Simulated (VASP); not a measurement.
# Ag (Fm-3m) in VASP: single point with PBE

Aim: the single point of Ag with PBE.

All numbers are computed with VASP 6.6.1; they aren't measurements. Logs are shortened: lines on timing, memory, paths and dates and some standing lists are left out, and cuts for length are marked.

## 1. The cell of the first run

The structure is cubic, space group Fm-3m (No. 225). Conventional cell: a = 4.148 Å, b = 4.148 Å, c = 4.148 Å, α = 90.00°, β = 90.00°, γ = 90.00°. Ag (site symmetry m-3m) has 12 Ag at 2.93 Å within 3.9 Å.

## 2. Single point, PBE

POSCAR reads:

```
Ag
1.0
    0.0000000000      2.0742365766      2.0742365766
    2.0742365766      0.0000000000      2.0742365766
    2.0742365766      2.0742365766      0.0000000000
Ag
1
Direct
    0.0000000000      0.0000000000      0.0000000000
```

INCAR.step1 reads:

```
SYSTEM = Ag
PREC = Accurate ; ENCUT = 400
EDIFF = 1E-6 ; ISMEAR = 0
SIGMA = 0.3 ; LREAL = .FALSE.
LASPH = .TRUE. ; NELM = 120
ALGO = Normal ; ISIF = 2
LWAVE = .FALSE. ; LCHARG = .TRUE.
LMAXMIX = 4 ; GGA = PE
NBANDS = 12 ; GGA_COMPAT = .FALSE.
NEDOS = 2001 ; LORBIT = 11
```

KPOINTS.step1 reads:

```
Automatic mesh
0
G
  18 18 18
  0 0 0
```

INCAR.step2 reads:

```
SYSTEM = Ag
PREC = Accurate ; ENCUT = 400
EDIFF = 1E-6 ; ISMEAR = -5
SIGMA = 0.3 ; LREAL = .FALSE.
LASPH = .TRUE. ; NELM = 120
ALGO = Normal ; ISIF = 2
LWAVE = .FALSE. ; LCHARG = .FALSE.
LMAXMIX = 4 ; GGA = PE
LORBIT = 11 ; NEDOS = 2001
ICHARG = 11 ; GGA_COMPAT = .FALSE.
```

KPOINTS.step2 reads:

```
Automatic mesh
0
G
  27 27 27
  0 0 0
```

Potentials or basis: VASP PAW PBE potentials, release 64 (Ag).

Launch:

```sh
cat potpaw_PBE.64/Ag/POTCAR > POTCAR
cp INCAR.step1 INCAR
cp KPOINTS.step1 KPOINTS
mpirun -np 1 vasp_std > vasp.out
cp INCAR.step2 INCAR
cp KPOINTS.step2 KPOINTS
mpirun -np 1 vasp_std > vasp.out
```

OUTCAR:

```text
SYSTEM = Ag
   PREC = Accurate
   ENCUT = 400
   EDIFF = 1E-6
   ISMEAR = -5
   LREAL = .FALSE.
   LASPH = .TRUE.
   NELM = 120
   ISIF = 2
   GGA = PE
   LORBIT = 11
   ICHARG = 11

 ion  position               nearest neighbor table
   1  0.000  0.000  0.000-

  LATTYP: Found a face centered cubic cell.
 ALAT       =     4.1484731532

  Lattice vectors:

 A1 = (   0.0000000000,   2.0742365766,   2.0742365766)
 A2 = (   2.0742365766,   0.0000000000,   2.0742365766)
 A3 = (   2.0742365766,   2.0742365766,   0.0000000000)

Analysis of symmetry for initial positions (statically):
=====================================================================
 Subroutine PRICEL returns:
 Original cell was already a primitive cell.

 Routine SETGRP: Setting up the symmetry group for a
 face centered cubic supercell.

 Subroutine GETGRP returns: Found 48 space group operations
 (whereof 48 operations were pure point group operations)
 out of a pool of 48 trial point group operations.

The static configuration has the point symmetry O_h .

Analysis of symmetry for dynamics (positions and initial velocities):
=====================================================================
 Subroutine PRICEL returns:
 Original cell was already a primitive cell.

 Routine SETGRP: Setting up the symmetry group for a
 face centered cubic supercell.

 Subroutine GETGRP returns: Found 48 space group operations
 (whereof 48 operations were pure point group operations)
 out of a pool of 48 trial point group operations.

The dynamic configuration has the point symmetry O_h .

 Subroutine INISYM returns: Found 48 space group operations
 (whereof 48 operations are pure point group operations),
 and found     1 'primitive' translations

----------------------------------------------------------------------------------------

                                     Primitive cell

  volume of cell :      17.8486

  direct lattice vectors                    reciprocal lattice vectors
     0.000000000  2.074236577  2.074236577    -0.241052542  0.241052542  0.241052542
     2.074236577  0.000000000  2.074236577     0.241052542 -0.241052542  0.241052542
     2.074236577  2.074236577  0.000000000     0.241052542  0.241052542 -0.241052542

  length of vectors
     2.933413498  2.933413498  2.933413498     0.417515250  0.417515250  0.417515250

  position of ions in fractional coordinates (direct lattice)
     0.000000000  0.000000000  0.000000000

  ion indices of the primitive-cell ions
   primitive index   ion index
                 1           1

----------------------------------------------------------------------------------------

 KPOINTS: Automatic mesh

Automatic generation of k-mesh.
 Grid dimensions read from file:
 generate k-points for:   27   27   27

 Generating k-lattice:

  Cartesian coordinates                     Fractional coordinates (reciprocal lattice)
    -0.008927872  0.008927872  0.008927872     0.037037037  0.000000000  0.000000000
     0.008927872 -0.008927872  0.008927872     0.000000000  0.037037037  0.000000000
     0.008927872  0.008927872 -0.008927872     0.000000000  0.000000000  0.037037037

  Length of vectors
     0.015463528  0.015463528  0.015463528

  Shift w.r.t. Gamma in fractional coordinates (k-lattice)
     0.000000000  0.000000000  0.000000000

 TETIRR: Found   2653 inequivalent tetrahedra from   118098

 Subroutine IBZKPT returns following result:
 ===========================================

 Found    560 irreducible k-points:

 Following reciprocal coordinates:
            Coordinates               Weight
  0.000000  0.000000  0.000000      1.000000
  0.037037  0.000000  0.000000      8.000000
  0.074074  0.000000  0.000000      8.000000
  0.111111  0.000000  0.000000      8.000000
  0.148148  0.000000  0.000000      8.000000
  0.185185  0.000000  0.000000      8.000000
[... 16 lines left out ...]
  0.333333  0.037037  0.000000     24.000000
  0.370370  0.037037  0.000000     24.000000
 [... further k-points ...]
   k-points           NKPTS =    560   k-points in BZ     NKDIM =    560   number of bands    NBANDS=      9
   number of dos      NEDOS =   2001   number of ions     NIONS =      1
   total plane-waves  NPLWV =   8000
   dimension x,y,z NGX =    20 NGY =   20 NGZ =   20
   dimension x,y,z NGXF=    40 NGYF=   40 NGZF=   40
   ions per type =               1
   NGX,Y,Z   is equivalent  to a cutoff of  11.33, 11.33, 11.33 a.u.
   NGXF,Y,Z  is equivalent  to a cutoff of  22.67, 22.67, 22.67 a.u.
 SYSTEM =  Ag
   PREC   = accura    normal or accurate (medium, high low for compatibility)
   ISTART =      0    job   : 0-new  1-cont  2-samecut
   ICHARG =     11    charge: 1-file 2-atom 10-const
   ISPIN  =      1    spin polarized calculation?
   LNONCOLLINEAR =      F non collinear calculations
   LSORBIT =      F    spin-orbit coupling
   LASPH  =      T    aspherical Exc in radial PAW
   ENCUT  =  400.0 eV  29.40 Ry    5.42 a.u.   4.78  4.78  4.78*2*pi/ulx,y,z
   NELM   =    120;   NELMIN=  2; NELMDL=  0     # of ELM steps
   EDIFF  = 0.1E-05   stopping-criterion for ELM
   LREAL  =      F    real-space projection
   EDIFFG = 0.1E-04   stopping-criterion for IOM
   NSW    =      0    number of steps for IOM
   IBRION =     -1    ionic relax: 0-MD 1-quasi-New 2-CG
   NFREE  =      0    steps in history (QN), initial steepest desc. (CG)
   ISIF   =      2    stress and relaxation
   ISYM   =      2    0-nonsym 1-usesym 2-fastsym
   POTIM  = 0.5000    time-step for ionic-motion
   TEBEG  =    0.0;   TEEND  =   0.0 temperature during run
   PSTRESS=    0.0 pullay stress
   NELECT =      11.0000    total number of electrons
   NUPDOWN=      -1.0000    fix difference up-down
   EMIN   =  10.00;   EMAX   =-10.00  energy-range for DOS
   EFERMI =   0.00;   METHOD = LEGACY
   ISMEAR =    -5;   SIGMA  =   0.30  broadening in eV -4-tet -1-fermi 0-gaus
   EFERMI_NEDOS =   21; number of points for ismear=-14 and -15
   IALGO  =     38    algorithm
   IMIX   =      4    mixing-type and parameters
     AMIX     =   0.40;   BMIX     =  1.00
     AMIX_MAG =   1.60;   BMIX_MAG =  1.00
  volume/ion in A,a.u.               =      17.85       120.45
  Fermi-wavevector in a.u.,A,eV,Ry     =   1.393170  2.632710 26.407855  1.940923
  Thomas-Fermi vector in A             =   2.516842
   LORBIT       =     11    0 simple, 1 ext, 2 COOP (PROOUT), +10 PAW based schemes
   GGA     = PE    functional components
   LHFCALC =     F    Hartree Fock is set to
   AEXX    =    0.0000 exact exchange contribution
   IVDW    =     0    specifies the selected vdW correction
   LEPSILON=     F    determine dielectric tensor
   LRPA    =     F    only Hartree local field effects (RPA)
 non-spin polarized calculation
 Fermi weights with tetrahedron method with Bloechl corrections
  energy-cutoff  :      400.00
  volume of cell :       17.85
 maximum number of plane-waves:       334

 number of electron      10.9999990 magnetization

 Free energy of the ion-electron system (eV)
  ---------------------------------------------------
  ext. energy  EPLUGINS =         0.00000000
  ---------------------------------------------------
  free energy    TOTEN  =        -2.71774008 eV

  energy without entropy =       -2.71774008  energy(sigma->0) =       -2.71774008

 E-fermi :   7.8533     XC(G=0): -11.9384

 val. band max:        7.8241006940   @ k =  -0.3333   0.1852   0.0741
 cond. band min:       7.8353963963   @ k =   0.4444   0.4074   0.0370
 fundamental gap:      0.0112957023
 Fermi energy:         7.8532931452

 k-point     1 :       0.0000    0.0000    0.0000
  band No.  band energies     occupation
      1       0.3727      2.00000
      2       3.1648      2.00000
      3       3.1648      2.00000
      4       3.1648      2.00000
      5       4.1176      2.00000
      6       4.1176      2.00000
      7      23.7293      0.00000
      8      27.0362      0.00000
      9      27.0362      0.00000

 k-point     2 :       0.0370    0.0000    0.0000
  band No.  band energies     occupation
      1       0.4143      2.00000
      2       3.1554      2.00000
      3       3.1761      2.00000
      4       3.1761      2.00000
      5       4.1132      2.00000
      6       4.1132      2.00000
      7      23.7359      0.00000
      8      26.6231      0.00000
      9      27.0477      0.00000

 k-point     3 :       0.0741    0.0000    0.0000
  band No.  band energies     occupation
      1       0.5374      2.00000
      2       3.1301      2.00000
      3       3.2082      2.00000
      4       3.2082      2.00000
      5       4.1019      2.00000
      6       4.1019      2.00000
      7      23.7061      0.00000
      8      25.7104      0.00000
      9      27.0780      0.00000

 k-point     4 :       0.1111    0.0000    0.0000
  band No.  band energies     occupation
      1       0.7356      2.00000
      2       3.0973      2.00000
      3       3.2550      2.00000
      4       3.2550      2.00000
      5       4.0898      2.00000
      6       4.0898      2.00000
      7      23.3727      0.00000
      8      24.8821      0.00000
      9      27.1143      0.00000
[... 205 lines left out ...]
 k-point    22 :       0.2963    0.0370    0.0000
  band No.  band energies     occupation
      1       1.8196      2.00000
      2       3.3096      2.00000
      3       3.3467      2.00000
      4       3.7066      2.00000
      5       4.3801      2.00000
      6       4.4186      2.00000
      7      17.3440      0.00000
      8      23.9607      0.00000
      9      25.7155      0.00000

 k-point    23 :       0.3333    0.0370    0.0000
  band No.  band energies     occupation
      1       1.8362      2.00000
      2       3.2688      2.00000
      3       3.3075      2.00000
      4       4.1008      2.00000
      5       4.5382      2.00000
      6       4.7119      2.00000
      7      15.9639      0.00000
      8      23.6945      0.00000
      9      25.4747      0.00000

 k-point    24 :       0.3704    0.0370    0.0000
  band No.  band energies     occupation
      1       1.8119      2.00000
      2       3.2230      2.00000
      3       3.2643      2.00000
      4       4.3702      2.00000
      5       4.6528      2.00000
      6       5.2893      2.00000
      7      14.6361      0.00000
      8      23.4376      0.00000
      9      25.2535      0.00000

 [... further k-points ...]

------------------------ aborting loop because EDIFF is reached ----------------------------------------

  FORCE on cell =-STRESS in cart. coord.  units (eV):
  Direction    XX          YY          ZZ          XY          YZ          ZX
  --------------------------------------------------------------------------------------
  -------------------------------------------------------------------------------------
  Total       -0.0695083     -0.0695083     -0.0695083     -0.0000000      0.0000000     -0.0000000
  in kB       -6.2393977     -6.2393977     -6.2393977     -0.0000000      0.0000000     -0.0000000
  external PRESSURE =      -6.2393977 kB  Pullay stress =       0.0000000 kB

 VOLUME and BASIS-vectors are now :
 -----------------------------------------------------------------------------
  energy-cutoff  :      400.00
  volume of cell :       17.85
      direct lattice vectors                 reciprocal lattice vectors
     0.000000000  2.074236577  2.074236577    -0.241052542  0.241052542  0.241052542
     2.074236577  0.000000000  2.074236577     0.241052542 -0.241052542  0.241052542
     2.074236577  2.074236577  0.000000000     0.241052542  0.241052542 -0.241052542

 POSITION                                       TOTAL-FORCE (eV/Angst)
 -----------------------------------------------------------------------------------
      0.00000      0.00000      0.00000         0.000000     -0.000000     -0.000000
 -----------------------------------------------------------------------------------
    total drift:                               -0.000000     -0.000000     -0.000000

  FREE ENERGIE OF THE ION-ELECTRON SYSTEM (eV)
  ---------------------------------------------------
  free  energy   TOTEN  =        -2.7177400799 eV

  energy  without entropy=       -2.7177400799  energy(sigma->0) =       -2.71774008

 total charge

# of ion       s       p       d       tot
------------------------------------------
    1        0.407   0.271   9.157   9.836
```

It took 56 s on 1 thread of Intel Xeon 8481C, shared host; peak memory 0.18 GiB.

Results:

```
Valence electrons inside the program's atomic spheres : Ag 9.84
```

Caveat: so wide a smearing shifts energies and pressures.
